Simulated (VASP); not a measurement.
# HgTe (P1) in VASP: single point with PBE

Aim: the single point of HgTe with PBE.

Everything below comes from runs of VASP 6.6.1. Logs are shortened: lines on timing, memory, paths and dates and some standing lists are left out, and cuts for length are marked.

## (1) The cell of the first run

The typed cell holds 16 atoms: a = 9.303 Å, b = 9.303 Å, c = 9.303 Å, α = 60.00°, β = 60.00°, γ = 60.00°.

## (2) Single point, PBE

File INCAR:

```
SYSTEM = HgTe
PREC     = Accurate       ! precision mode
ENCUT    = 520            ! plane-wave cutoff, eV
EDIFF    = 1E-6           ! SCF threshold, eV
ISMEAR   = -1             ! smearing method
SIGMA    = 0.069          ! smearing width, eV
LREAL    = Auto         
LASPH    = .True.         ! aspherical terms in the spheres
NELM     = 60             ! most SCF steps
ALGO     = Normal         ! electronic algorithm
ISIF     = 2              ! what is computed and relaxed
LWAVE    = .False.        ! write WAVECAR
LCHARG   = .False.        ! write CHGCAR
GGA      = PE             ! functional
NBANDS   = 86             ! bands
```

File KPOINTS:

```
regular mesh
0
Gamma
  2 2 2
  0 0 0
```

File POSCAR:

```
HgTe
1.0
    0.0000000000      6.5783157744      6.5783157744
    6.5783157744      0.0000000000      6.5783157744
    6.5783157744      6.5783157744      0.0000000000
Hg Te
8 8
Direct
    0.0083699235     -0.0009236407     -0.0155751112
   -0.0143162024      0.0010374236      0.5090008773
    0.0012860435      0.5110817290      0.0020207300
   -0.0032204292      0.5020294120      0.4969541007
    0.4926504916      0.0170386317     -0.0088947539
    0.5026556361     -0.0042490359      0.5085416412
    0.4956008668      0.5093446583     -0.0101460620
    0.4978666443      0.4940000011      0.5053352733
    0.1163355525      0.1226271325      0.1317636656
    0.1378840772      0.1241902986      0.6264031921
    0.1182653017      0.6341172487      0.1154758339
    0.1233874335      0.6124949969      0.6287517416
    0.6169307068      0.1243275677      0.1380873207
    0.6426446594      0.1172220256      0.6310689001
    0.6189416318      0.6408154678      0.1113296359
    0.6367003567      0.6146821069      0.6160522144
```

Potentials or basis: VASP PAW PBE potentials, release 64 (Hg, Te).

Run with:

```
> cat potpaw_PBE.64/Hg/POTCAR potpaw_PBE.64/Te/POTCAR > POTCAR
> mpirun -np 1 vasp_std > vasp.out
```

OUTCAR:

```text
SYSTEM = HgTe
   PREC = Accurate
   ENCUT = 520
   EDIFF = 1E-6
   ISMEAR = -1
   LREAL = Auto
   LASPH = .True.
   NELM = 60
   ISIF = 2
   GGA = PE

 ion  position               nearest neighbor table
   1  0.008  0.999  0.984-  10 2.72  11 2.77   9 2.88  13 2.98
   2  0.986  0.001  0.509-  14 2.61   9 2.87  12 2.95  10 2.99
   3  0.001  0.511  0.002-  11 2.69  12 2.84  15 2.91   9 2.95
   4  0.997  0.502  0.497-  16 2.74  12 2.80  10 2.87  11 2.90
   5  0.493  0.017  0.991-  14 2.75  15 2.86   9 2.86  13 2.88
   6  0.503  0.996  0.509-  10 2.77  13 2.81  16 2.90  14 2.92
[... 8 lines left out ...]
  15  0.619  0.641  0.111-   5 2.86   7 2.86   3 2.91   8 3.00
  16  0.637  0.615  0.616-   4 2.74   8 2.82   7 2.84   6 2.90

  LATTYP: Found a face centered cubic cell.
 ALAT       =    13.1566315488

  Lattice vectors:

 A1 = (   0.0000000000,   6.5783157744,   6.5783157744)
 A2 = (   6.5783157744,   0.0000000000,   6.5783157744)
 A3 = (   6.5783157744,   6.5783157744,   0.0000000000)

Analysis of symmetry for initial positions (statically):
=====================================================================
 Subroutine PRICEL returns:
 Original cell was already a primitive cell.

 Routine SETGRP: Setting up the symmetry group for a
 face centered cubic supercell.

 Subroutine GETGRP returns: Found  1 space group operations
 (whereof  1 operations were pure point group operations)
 out of a pool of 48 trial point group operations.

The static configuration has the point symmetry C_1 .

Analysis of symmetry for dynamics (positions and initial velocities):
=====================================================================
 Subroutine PRICEL returns:
 Original cell was already a primitive cell.

 Routine SETGRP: Setting up the symmetry group for a
 face centered cubic supercell.

 Subroutine GETGRP returns: Found  1 space group operations
 (whereof  1 operations were pure point group operations)
 out of a pool of 48 trial point group operations.

The dynamic configuration has the point symmetry C_1 .

 Subroutine INISYM returns: Found  1 space group operations
 (whereof  1 operations are pure point group operations),
 and found     1 'primitive' translations

----------------------------------------------------------------------------------------

                                     Primitive cell

  volume of cell :     569.3432

  direct lattice vectors                    reciprocal lattice vectors
     0.000000000  6.578315774  6.578315774    -0.076007297  0.076007297  0.076007297
     6.578315774  0.000000000  6.578315774     0.076007297 -0.076007297  0.076007297
     6.578315774  6.578315774  0.000000000     0.076007297  0.076007297 -0.076007297

  length of vectors
     9.303143386  9.303143386  9.303143386     0.131648500  0.131648500  0.131648500

  position of ions in fractional coordinates (direct lattice)
     0.008369923  0.999076359  0.984424889
     0.985683798  0.001037424  0.509000877
     0.001286044  0.511081729  0.002020730
     0.996779571  0.502029412  0.496954101
     0.492650492  0.017038632  0.991105246
     0.502655636  0.995750964  0.508541641
[... 8 lines left out ...]
     0.618941632  0.640815468  0.111329636
     0.636700357  0.614682107  0.616052214

  ion indices of the primitive-cell ions
   primitive index   ion index
                 1           1
                 2           2
                 3           3
                 4           4
                 5           5
                 6           6
[... 8 lines left out ...]
                15          15
                16          16

----------------------------------------------------------------------------------------

 KPOINTS: regular mesh

Automatic generation of k-mesh.
 Grid dimensions read from file:
 generate k-points for:    2    2    2

 Generating k-lattice:

  Cartesian coordinates                     Fractional coordinates (reciprocal lattice)
    -0.038003648  0.038003648  0.038003648     0.500000000  0.000000000  0.000000000
     0.038003648 -0.038003648  0.038003648     0.000000000  0.500000000  0.000000000
     0.038003648  0.038003648 -0.038003648     0.000000000  0.000000000  0.500000000

  Length of vectors
     0.065824250  0.065824250  0.065824250

  Shift w.r.t. Gamma in fractional coordinates (k-lattice)
     0.000000000  0.000000000  0.000000000

 Subroutine IBZKPT returns following result:
 ===========================================

 Found      8 irreducible k-points:

 Following reciprocal coordinates:
            Coordinates               Weight
  0.000000  0.000000  0.000000      1.000000
  0.500000  0.000000  0.000000      1.000000
  0.000000  0.500000  0.000000      1.000000
  0.000000  0.000000  0.500000      1.000000
  0.500000  0.500000  0.500000      1.000000
  0.500000  0.500000  0.000000      1.000000
  0.000000  0.500000  0.500000      1.000000
  0.500000  0.000000  0.500000      1.000000
   k-points           NKPTS =      8   k-points in BZ     NKDIM =      8   number of bands    NBANDS=     86
   number of dos      NEDOS =    301   number of ions     NIONS =     16
   total plane-waves  NPLWV = 343000
   dimension x,y,z NGX =    70 NGY =   70 NGZ =   70
   dimension x,y,z NGXF=   140 NGYF=  140 NGZF=  140
   ions per type =               8   8
   NGX,Y,Z   is equivalent  to a cutoff of  12.51, 12.51, 12.51 a.u.
   NGXF,Y,Z  is equivalent  to a cutoff of  25.02, 25.02, 25.02 a.u.
 SYSTEM =  HgTe
   PREC   = accura    normal or accurate (medium, high low for compatibility)
   ISTART =      0    job   : 0-new  1-cont  2-samecut
   ICHARG =      2    charge: 1-file 2-atom 10-const
   ISPIN  =      1    spin polarized calculation?
   LNONCOLLINEAR =      F non collinear calculations
   LSORBIT =      F    spin-orbit coupling
   LASPH  =      T    aspherical Exc in radial PAW
   ENCUT  =  520.0 eV  38.22 Ry    6.18 a.u.  17.30 17.30 17.30*2*pi/ulx,y,z
   NELM   =     60;   NELMIN=  2; NELMDL= -5     # of ELM steps
   EDIFF  = 0.1E-05   stopping-criterion for ELM
   LREAL  =      T    real-space projection
   EDIFFG = 0.1E-04   stopping-criterion for IOM
   NSW    =      0    number of steps for IOM
   IBRION =     -1    ionic relax: 0-MD 1-quasi-New 2-CG
   NFREE  =      0    steps in history (QN), initial steepest desc. (CG)
   ISIF   =      2    stress and relaxation
   ISYM   =      2    0-nonsym 1-usesym 2-fastsym
   POTIM  = 0.5000    time-step for ionic-motion
   TEBEG  =    0.0;   TEEND  =   0.0 temperature during run
   PSTRESS=    0.0 pullay stress
   NELECT =     144.0000    total number of electrons
   NUPDOWN=      -1.0000    fix difference up-down
   EMIN   =  10.00;   EMAX   =-10.00  energy-range for DOS
   EFERMI =   0.00;   METHOD = LEGACY
   ISMEAR =    -1;   SIGMA  =   0.07  broadening in eV -4-tet -1-fermi 0-gaus
   EFERMI_NEDOS =   21; number of points for ismear=-14 and -15
   IALGO  =     38    algorithm
   IMIX   =      4    mixing-type and parameters
     AMIX     =   0.40;   BMIX     =  1.00
     AMIX_MAG =   1.60;   BMIX_MAG =  1.00
  volume/ion in A,a.u.               =      35.58       240.13
  Fermi-wavevector in a.u.,A,eV,Ry     =   1.035311  1.956455 14.583669  1.071869
  Thomas-Fermi vector in A             =   2.169648
   LORBIT       =      0    0 simple, 1 ext, 2 COOP (PROOUT), +10 PAW based schemes
   GGA     = PE    functional components
   LHFCALC =     F    Hartree Fock is set to
   AEXX    =    0.0000 exact exchange contribution
   IVDW    =     0    specifies the selected vdW correction
   LEPSILON=     F    determine dielectric tensor
   LRPA    =     F    only Hartree local field effects (RPA)
 non-spin polarized calculation
  energy-cutoff  :      520.00
  volume of cell :      569.34
 maximum number of plane-waves:     15364
 NGX is ok and might be reduce to    70

 number of electron     144.0000001 magnetization

 Free energy of the ion-electron system (eV)
  ---------------------------------------------------
  ext. energy  EPLUGINS =         0.00000000
  ---------------------------------------------------
  free energy    TOTEN  =       -27.99919423 eV

  energy without entropy =      -27.96512375  energy(sigma->0) =      -27.98215899

 E-fermi :   2.6268     XC(G=0):  -8.4903

 val. band max:        2.6093938625   @ k =   0.0000   0.0000   0.0000
 cond. band min:       3.2208793494   @ k =   0.0000   0.0000   0.0000
 fundamental gap:      0.6114854869
 Fermi energy:         2.6267787448

 k-point     1 :       0.0000    0.0000    0.0000
  band No.  band energies     occupation
      1      -9.1617      2.00000
      2      -8.8733      2.00000
      3      -8.6429      2.00000
      4      -8.5882      2.00000
      5      -8.4569      2.00000
      6      -8.3337      2.00000
[... 76 lines left out ...]
     83       5.3868      0.00000
     84       6.8242      0.00000

 k-point     2 :       0.5000    0.0000    0.0000
  band No.  band energies     occupation
      1      -9.0137      2.00000
      2      -8.9108      2.00000
      3      -8.6897      2.00000
      4      -8.6156      2.00000
      5      -8.4643      2.00000
      6      -8.2971      2.00000
[... 76 lines left out ...]
     83       6.5814      0.00000
     84       6.6532      0.00000

 k-point     3 :       0.0000    0.5000    0.0000
  band No.  band energies     occupation
      1      -9.0242      2.00000
      2      -8.9176      2.00000
      3      -8.6708      2.00000
      4      -8.6372      2.00000
      5      -8.4505      2.00000
      6      -8.3187      2.00000
[... 76 lines left out ...]
     83       6.5672      0.00000
     84       6.6621      0.00000

 k-point     4 :       0.0000    0.0000    0.5000
  band No.  band energies     occupation
      1      -9.0481      2.00000
      2      -8.8512      2.00000
      3      -8.7338      2.00000
      4      -8.5788      2.00000
      5      -8.4480      2.00000
      6      -8.3926      2.00000
[... 76 lines left out ...]
     83       6.5585      0.00000
     84       6.6657      0.00000

 k-point     5 :       0.5000    0.5000    0.5000
  band No.  band energies     occupation
      1      -9.0120      2.00000
      2      -8.9375      2.00000
      3      -8.6642      2.00000
      4      -8.5830      2.00000
      5      -8.5124      2.00000
      6      -8.3030      2.00000
[... 76 lines left out ...]
     83       6.5925      0.00000
     84       6.7028      0.00000

 k-point     6 :       0.5000    0.5000    0.0000
  band No.  band energies     occupation
      1      -8.9909      2.00000
      2      -8.8266      2.00000
      3      -8.7917      2.00000
      4      -8.6016      2.00000
      5      -8.4628      2.00000
      6      -8.3574      2.00000
[... 76 lines left out ...]
     83       7.0636      0.00000
     84       7.1908      0.00000

 k-point     7 :       0.0000    0.5000    0.5000
  band No.  band energies     occupation
      1      -8.9982      2.00000
      2      -8.8369      2.00000
      3      -8.7583      2.00000
      4      -8.6058      2.00000
      5      -8.4868      2.00000
      6      -8.3622      2.00000
[... 76 lines left out ...]
     83       7.0937      0.00000
     84       7.2142      0.00000

 k-point     8 :       0.5000    0.0000    0.5000
  band No.  band energies     occupation
      1      -9.0038      2.00000
      2      -8.8452      2.00000
      3      -8.7154      2.00000
      4      -8.6377      2.00000
      5      -8.4931      2.00000
      6      -8.3224      2.00000
[... 76 lines left out ...]
     83       7.1082      0.00000
     84       7.2693      0.00000
 [bands above 84 left out]

------------------------ aborting loop because EDIFF is reached ----------------------------------------

  FORCE on cell =-STRESS in cart. coord.  units (eV):
  Direction    XX          YY          ZZ          XY          YZ          ZX
  --------------------------------------------------------------------------------------
  -------------------------------------------------------------------------------------
  Total        7.4815976      7.1199707      7.3988281     -0.0155507      1.3440974     -1.7282883
  in kB       21.0538140     20.0361669     20.8208941     -0.0437609      3.7823975     -4.8635415
  external PRESSURE =      20.6369583 kB  Pullay stress =       0.0000000 kB

 VOLUME and BASIS-vectors are now :
 -----------------------------------------------------------------------------
  energy-cutoff  :      520.00
  volume of cell :      569.34
      direct lattice vectors                 reciprocal lattice vectors
     0.000000000  6.578315774  6.578315774    -0.076007297  0.076007297  0.076007297
     6.578315774  0.000000000  6.578315774     0.076007297 -0.076007297  0.076007297
     6.578315774  6.578315774  0.000000000     0.076007297  0.076007297 -0.076007297

 POSITION                                       TOTAL-FORCE (eV/Angst)
 -----------------------------------------------------------------------------------
     13.04810      6.53092      6.62730         0.706370     -0.056468     -0.199712
      3.35519      9.83251      6.49096        -0.892384      0.960293      0.838585
      3.37535      0.02175      3.37052        -0.413137     -0.381618     -0.721799
      6.57163      9.82625      9.85964        -0.337469      0.168857      0.204376
      6.63189      9.76061      3.35290         0.440561      0.313796     -0.324793
      9.89571      6.65198      9.85699        -0.161636      0.264825      0.123879
[... 8 lines left out ...]
      4.94785      4.80395      8.28708         0.004993      0.390467     -0.309863
      8.09616      8.24100      8.23199         0.483382     -0.302375     -0.168724
 -----------------------------------------------------------------------------------
    total drift:                                0.000604     -0.001821     -0.014636

  FREE ENERGIE OF THE ION-ELECTRON SYSTEM (eV)
  ---------------------------------------------------
  free  energy   TOTEN  =       -27.9991942251 eV

  energy  without entropy=      -27.9651237488  energy(sigma->0) =      -27.98215899
```

Run time: 9.6 min. Hardware: 1 thread of Intel Xeon Platinum 8488C (Sapphire Rapids), shared host; peak memory 0.79 GiB.

Results:

```
Free energy            : -27.9992 eV
Pressure               : 2.1 GPa
Largest force          : 1.556 eV/Å
Band gap on the k mesh : 0.04 eV
```

Forces in eV/Å, atoms in the order of the input:
```
Hg   0.706 -0.056 -0.200
Hg  -0.892  0.960  0.839
Hg  -0.413 -0.382 -0.722
Hg  -0.337  0.169  0.204
Hg   0.441  0.314 -0.325
Hg  -0.162  0.265  0.124
Hg  -0.046  0.286 -0.080
Hg  -0.232 -0.390  0.141
Te   0.099 -0.056  0.225
Te  -0.301 -0.636 -0.094
Te   0.217  0.780  0.146
Te   0.141  0.008  0.432
Te  -0.226 -0.152  0.431
Te   0.516 -1.198 -0.643
Te   0.005  0.390 -0.310
Te   0.483 -0.302 -0.169
```

Caveat: the smearing spreads over this small gap; the atoms stand as in a frame of molecular dynamics; spin-orbit coupling is left out, which moves the levels of the heavy elements; forces of over 1 eV/Å act on the atoms, so gaps and moduli don't describe the material at rest.

The gap in the log of VASP goes by the Fermi energy; the results here count the filled bands.